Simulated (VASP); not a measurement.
# Li3Cd2Pb2 (C2/m) in VASP: single point with PBE

Aim: the single point of Li3Cd2Pb2 with PBE.

All numbers are computed with VASP 6.6.1; they aren't measurements. Logs are shortened: lines on timing, memory, paths and dates and some standing lists are left out, and cuts for length are marked.

## Step 1: The cell of the first run

Symmetry: C2/m, No. 12, monoclinic system. The conventional cell has a = 7.329 Å, b = 9.897 Å, c = 5.962 Å, α = 90.00°, β = 126.88°, γ = 90.00°. Within 3.9 Å of Li (site symmetry -1) lie 4 Pb at 2.98 to 3.03 Å and 4 Cd at 3.08 to 3.44 Å and 4 Li at 3.44 to 3.66 Å. Within 4.0 Å of Li (site symmetry 2/m) lie 4 Cd at 3.03 to 3.66 Å and 4 Pb at 3.08 Å and 4 Li at 3.44 Å. Cd (site symmetry 2/m) has 2 Cd at 2.98 Å and 6 Li at 3.03 to 3.08 Å and 4 Pb at 3.44 Å within 3.9 Å. Cd (site symmetry 2/m) has 2 Cd at 2.98 Å and 4 Pb at 3.08 Å and 6 Li at 3.44 to 3.66 Å within 3.9 Å. Within 3.9 Å of Pb (site symmetry -1) lie 6 Li at 2.98 to 3.08 Å and 4 Cd at 3.08 to 3.44 Å and 2 Pb at 3.66 Å.

## Step 2: Single point, PBE

INCAR reads:

```
SYSTEM = Li3Cd2Pb2
  PREC = Accurate
  ENCUT = 520
  EDIFF = 1E-7
  ISMEAR = 0
  SIGMA = 0.1
  LREAL = .False.
  LASPH = .True.
  NELM = 80
  ALGO = Fast
  ISIF = 2
  LWAVE = .False.
  LCHARG = .False.
  GGA = PE
  NBANDS = 40
```

KPOINTS reads:

```
regular mesh
0
Gamma
  6 6 8
  0 0 0
```

POSCAR reads:

```
Li3Cd2Pb2
1.0
    3.6628415841     -4.9483084102     -0.1118023875
    3.6628415841      4.9483084102     -0.1118023875
   -3.6033742247      0.0000000000      4.8811752324
Li Cd Pb
3 2 2
Direct
    0.0000000000      0.5000000000      0.5000000000
    0.5000000000      0.0000000000      0.5000000000
    0.5000000000      0.5000000000      0.0000000000
    0.5000000000      0.5000000000      0.5000000000
    0.0000000000      0.0000000000      0.0000000000
    0.0000000000      0.5000000000      0.0000000000
    0.5000000000      0.0000000000      0.0000000000
```

Potentials or basis: VASP PAW PBE potentials, release 64 (Li_sv, Cd, Pb_d).

Launch:

```console
cat potpaw_PBE.64/Li_sv/POTCAR potpaw_PBE.64/Cd/POTCAR potpaw_PBE.64/Pb_d/POTCAR > POTCAR
mpirun -np 1 vasp_std > vasp.out
```

OUTCAR:

```text
SYSTEM = Li3Cd2Pb2
   PREC = Accurate
   ENCUT = 520
   EDIFF = 1E-7
   ISMEAR = 0
   LREAL = .False.
   LASPH = .True.
   NELM = 80
   ISIF = 2
   GGA = PE

 ion  position               nearest neighbor table
   1  0.000  0.500  0.500-   7 2.98   7 2.98   6 3.03   6 3.03   4 3.08   4 3.08
   2  0.500  0.000  0.500-   6 2.98   6 2.98   7 3.03   7 3.03   4 3.08   4 3.08
   3  0.500  0.500  0.000-   4 3.03   4 3.03   7 3.08   6 3.08   7 3.08   6 3.08
   4  0.500  0.500  0.500-   5 2.98   5 2.98   3 3.03   3 3.03   1 3.08   2 3.08   1 3.08   2 3.08
                             7 3.44   6 3.44   6 3.44   7 3.44
   5  0.000  0.000  0.000-   4 2.98   4 2.98   7 3.08   6 3.08   7 3.08   6 3.08
   6  0.000  0.500  0.000-   2 2.98   2 2.98   1 3.03   1 3.03   3 3.08   5 3.08   3 3.08   5 3.08
                             4 3.44   4 3.44   7 3.66   7 3.66
   7  0.500  0.000  0.000-   1 2.98   1 2.98   2 3.03   2 3.03   3 3.08   3 3.08   5 3.08   5 3.08
                             4 3.44   4 3.44   6 3.66   6 3.66

  Warning from LATTYP: Got some problem with cell dimensions!
  Tried to take original basis but could not verify dimensions!
  LATTYP: Found a base centered monoclinic cell.
 ALAT       =     7.3290949630
 B/A-ratio  =     1.3503190872
 C/A-ratio  =     0.8135056523
 COS(beta)  =    -0.6001880718

  Lattice vectors:

 A1 = (  -3.6628415841,   4.9483084102,   0.1118023875)
 A2 = (  -3.6628415841,  -4.9483084102,   0.1118023875)
 A3 = (   3.7223089435,   0.0000000000,   4.6575704574)

Analysis of symmetry for initial positions (statically):
=====================================================================
 Subroutine PRICEL returns:
 Original cell was already a primitive cell.

 Routine SETGRP: Setting up the symmetry group for a
 base centered monoclinic supercell.

 Subroutine GETGRP returns: Found  4 space group operations
 (whereof  4 operations were pure point group operations)
 out of a pool of  4 trial point group operations.

The static configuration has the point symmetry C_2h.

Analysis of symmetry for dynamics (positions and initial velocities):
=====================================================================
 Subroutine PRICEL returns:
 Original cell was already a primitive cell.

 Routine SETGRP: Setting up the symmetry group for a
 base centered monoclinic supercell.

 Subroutine GETGRP returns: Found  4 space group operations
 (whereof  4 operations were pure point group operations)
 out of a pool of  4 trial point group operations.

The dynamic configuration has the point symmetry C_2h.

 Subroutine INISYM returns: Found  4 space group operations
 (whereof  4 operations are pure point group operations),
 and found     1 'primitive' translations

----------------------------------------------------------------------------------------

                                     Primitive cell

  volume of cell :     172.9543

  direct lattice vectors                    reciprocal lattice vectors
     3.662841584 -4.948308410 -0.111802388     0.139652829 -0.101044632  0.103094313
     3.662841584  4.948308410 -0.111802388     0.139652829  0.101044632  0.103094313
    -3.603374225  0.000000000  4.881175232     0.006397443  0.000000000  0.209591406

  length of vectors
     6.157488479  6.157488479  6.067139149     0.200851606  0.200851606  0.209689019

  position of ions in fractional coordinates (direct lattice)
     0.000000000  0.500000000  0.500000000
     0.500000000  0.000000000  0.500000000
     0.500000000  0.500000000  0.000000000
     0.500000000  0.500000000  0.500000000
     0.000000000  0.000000000  0.000000000
     0.000000000  0.500000000  0.000000000
     0.500000000  0.000000000  0.000000000

  ion indices of the primitive-cell ions
   primitive index   ion index
                 1           1
                 2           2
                 3           3
                 4           4
                 5           5
                 6           6
                 7           7

----------------------------------------------------------------------------------------

 KPOINTS: regular mesh

Automatic generation of k-mesh.
 Grid dimensions read from file:
 generate k-points for:    6    6    8

 Generating k-lattice:

  Cartesian coordinates                     Fractional coordinates (reciprocal lattice)
     0.023275472 -0.016840772  0.017182385     0.166666667  0.000000000 -0.000000000
     0.023275472  0.016840772  0.017182385     0.000000000  0.166666667 -0.000000000
     0.000799680  0.000000000  0.026198926     0.000000000  0.000000000  0.125000000

  Length of vectors
     0.033475268  0.033475268  0.026211127

  Shift w.r.t. Gamma in fractional coordinates (k-lattice)
     0.000000000  0.000000000  0.000000000

 Subroutine IBZKPT returns following result:
 ===========================================

 Found     89 irreducible k-points:

 Following reciprocal coordinates:
            Coordinates               Weight
  0.000000  0.000000  0.000000      1.000000
  0.166667 -0.000000 -0.000000      4.000000
  0.333333  0.000000  0.000000      4.000000
  0.500000 -0.000000  0.000000      2.000000
  0.166667  0.166667 -0.000000      2.000000
  0.333333  0.166667  0.000000      4.000000
[... 16 lines left out ...]
 -0.333333  0.166667  0.125000      4.000000
 -0.166667  0.166667  0.125000      4.000000
 [... further k-points ...]
   k-points           NKPTS =     89   k-points in BZ     NKDIM =     89   number of bands    NBANDS=     40
   number of dos      NEDOS =    301   number of ions     NIONS =      7
   total plane-waves  NPLWV = 110592
   dimension x,y,z NGX =    48 NGY =   48 NGZ =   48
   dimension x,y,z NGXF=    96 NGYF=   96 NGZF=   96
   ions per type =               3   2   2
   NGX,Y,Z   is equivalent  to a cutoff of  12.96, 12.96, 13.15 a.u.
   NGXF,Y,Z  is equivalent  to a cutoff of  25.92, 25.92, 26.31 a.u.
 SYSTEM =  Li3Cd2Pb2
   PREC   = accura    normal or accurate (medium, high low for compatibility)
   ISTART =      0    job   : 0-new  1-cont  2-samecut
   ICHARG =      2    charge: 1-file 2-atom 10-const
   ISPIN  =      1    spin polarized calculation?
   LNONCOLLINEAR =      F non collinear calculations
   LSORBIT =      F    spin-orbit coupling
   LASPH  =      T    aspherical Exc in radial PAW
   ENCUT  =  520.0 eV  38.22 Ry    6.18 a.u.  11.45 11.45 11.28*2*pi/ulx,y,z
   NELM   =     80;   NELMIN=  2; NELMDL= -5     # of ELM steps
   EDIFF  = 0.1E-06   stopping-criterion for ELM
   LREAL  =      F    real-space projection
   EDIFFG = 0.1E-05   stopping-criterion for IOM
   NSW    =      0    number of steps for IOM
   IBRION =     -1    ionic relax: 0-MD 1-quasi-New 2-CG
   NFREE  =      0    steps in history (QN), initial steepest desc. (CG)
   ISIF   =      2    stress and relaxation
   ISYM   =      2    0-nonsym 1-usesym 2-fastsym
   POTIM  = 0.5000    time-step for ionic-motion
   TEBEG  =    0.0;   TEEND  =   0.0 temperature during run
   PSTRESS=    0.0 pullay stress
   NELECT =      61.0000    total number of electrons
   NUPDOWN=      -1.0000    fix difference up-down
   EMIN   =  10.00;   EMAX   =-10.00  energy-range for DOS
   EFERMI =   0.00;   METHOD = LEGACY
   ISMEAR =     0;   SIGMA  =   0.10  broadening in eV -4-tet -1-fermi 0-gaus
   EFERMI_NEDOS =   21; number of points for ismear=-14 and -15
   IALGO  =     68    algorithm
   IMIX   =      4    mixing-type and parameters
     AMIX     =   0.40;   BMIX     =  1.00
     AMIX_MAG =   1.60;   BMIX_MAG =  1.00
  volume/ion in A,a.u.               =      24.71       166.74
  Fermi-wavevector in a.u.,A,eV,Ry     =   1.156665  2.185780 18.202883  1.337874
  Thomas-Fermi vector in A             =   2.293283
   LORBIT       =      0    0 simple, 1 ext, 2 COOP (PROOUT), +10 PAW based schemes
   GGA     = PE    functional components
   LHFCALC =     F    Hartree Fock is set to
   AEXX    =    0.0000 exact exchange contribution
   IVDW    =     0    specifies the selected vdW correction
   LEPSILON=     F    determine dielectric tensor
   LRPA    =     F    only Hartree local field effects (RPA)
 non-spin polarized calculation
 RMM-DIIS sequential band-by-band and
 Gauss-broadening in eV      SIGMA  =   0.10
  energy-cutoff  :      520.00
  volume of cell :      172.95
 maximum number of plane-waves:      4679
 NGX is ok and might be reduce to    48

 number of electron      60.9999995 magnetization

 Free energy of the ion-electron system (eV)
  ---------------------------------------------------
  ext. energy  EPLUGINS =         0.00000000
  ---------------------------------------------------
  free energy    TOTEN  =       -15.19004285 eV

  energy without entropy =      -15.17219433  energy(sigma->0) =      -15.18111859

 E-fermi :   3.1017     XC(G=0):  -8.9385

 val. band max:        3.0963719857   @ k =   0.3333   0.0000   0.0000
 cond. band min:       3.1083541149   @ k =  -0.3333  -0.0000   0.1250
 fundamental gap:      0.0119821292
 Fermi energy:         3.1017074630

 k-point     1 :       0.0000    0.0000    0.0000
  band No.  band energies     occupation
      1     -43.6878      2.00000
      2     -43.5714      2.00000
      3     -43.5707      2.00000
      4     -13.6173      2.00000
      5     -13.5954      2.00000
      6     -13.5673      2.00000
[... 32 lines left out ...]
     39       8.0370      0.00000
     40       9.6781      0.00000

 k-point     2 :       0.1667   -0.0000   -0.0000
  band No.  band energies     occupation
      1     -43.6878      2.00000
      2     -43.5714      2.00000
      3     -43.5708      2.00000
      4     -13.6068      2.00000
      5     -13.5884      2.00000
      6     -13.5647      2.00000
[... 32 lines left out ...]
     39       8.1139      0.00000
     40      10.4701      0.00000

 k-point     3 :       0.3333    0.0000    0.0000
  band No.  band energies     occupation
      1     -43.6878      2.00000
      2     -43.5712      2.00000
      3     -43.5709      2.00000
      4     -13.5857      2.00000
      5     -13.5659      2.00000
      6     -13.5606      2.00000
[... 32 lines left out ...]
     39       8.3572      0.00000
     40       8.5655      0.00000

 k-point     4 :       0.5000   -0.0000    0.0000
  band No.  band energies     occupation
      1     -43.6878      2.00000
      2     -43.5711      2.00000
      3     -43.5711      2.00000
      4     -13.5745      2.00000
      5     -13.5617      2.00000
      6     -13.5348      2.00000
[... 32 lines left out ...]
     39       8.0763      0.00000
     40       8.1494      0.00000
[... 772 lines left out ...]
     39       7.6796      0.00000
     40       8.5417      0.00000

 k-point    23 :      -0.3333    0.1667    0.1250
  band No.  band energies     occupation
      1     -43.6878      2.00000
      2     -43.5713      2.00000
      3     -43.5708      2.00000
      4     -13.6025      2.00000
      5     -13.5832      2.00000
      6     -13.5633      2.00000
[... 32 lines left out ...]
     39       7.4767      0.00000
     40       8.6032      0.00000

 k-point    24 :      -0.1667    0.1667    0.1250
  band No.  band energies     occupation
      1     -43.6878      2.00000
      2     -43.5714      2.00000
      3     -43.5707      2.00000
      4     -13.6143      2.00000
      5     -13.5918      2.00000
      6     -13.5665      2.00000
[... 32 lines left out ...]
     39       8.2062      0.00000
     40       9.7932      0.00000

 [... further k-points ...]
[... 5 lines left out ...]
  --------------------------------------------------------------------------------------
  -------------------------------------------------------------------------------------
  Total       -0.0011667      0.0197819      0.0070128      0.0000000      0.0000000      0.0254059
  in kB       -0.0108078      0.1832515      0.0649635      0.0000000      0.0000000      0.2353495
  external PRESSURE =       0.0791357 kB  Pullay stress =       0.0000000 kB

 VOLUME and BASIS-vectors are now :
 -----------------------------------------------------------------------------
  energy-cutoff  :      520.00
  volume of cell :      172.95
      direct lattice vectors                 reciprocal lattice vectors
     3.662841584 -4.948308410 -0.111802388     0.139652829 -0.101044632  0.103094313
     3.662841584  4.948308410 -0.111802388     0.139652829  0.101044632  0.103094313
    -3.603374225  0.000000000  4.881175232     0.006397443  0.000000000  0.209591406

 POSITION                                       TOTAL-FORCE (eV/Angst)
 -----------------------------------------------------------------------------------
      0.02973      2.47415      2.38469         0.000000      0.000000      0.000000
      0.02973     -2.47415      2.38469         0.000000      0.000000      0.000000
      3.66284      0.00000     -0.11180        -0.000000     -0.000000      0.000000
      1.86115      0.00000      2.32879         0.000000      0.000000      0.000000
      0.00000      0.00000      0.00000         0.000000      0.000000      0.000000
      1.83142      2.47415     -0.05590        -0.000000      0.000000      0.000000
      1.83142     -2.47415     -0.05590         0.000000     -0.000000      0.000000
 -----------------------------------------------------------------------------------
    total drift:                               -0.000000     -0.000000      0.000000

  FREE ENERGIE OF THE ION-ELECTRON SYSTEM (eV)
  ---------------------------------------------------
  free  energy   TOTEN  =       -15.1900428492 eV

  energy  without entropy=      -15.1721943252  energy(sigma->0) =      -15.18111859
```

Run time: 22 min. Hardware: 1 thread of AMD EPYC 9R45 (Zen 5), shared host; peak memory 0.67 GiB.

Results:

```
Free energy            : -15.1900 eV
Band gap on the k mesh : zero (an odd number of electrons rules out a gap without spin polarisation)
```

Caveat: the cutoff is under 1.25 times the usual one of these potentials, so pressure, stress and relaxed cells hold a basis-set (Pulay) error; spin-orbit coupling is left out, which moves the levels of the heavy elements.
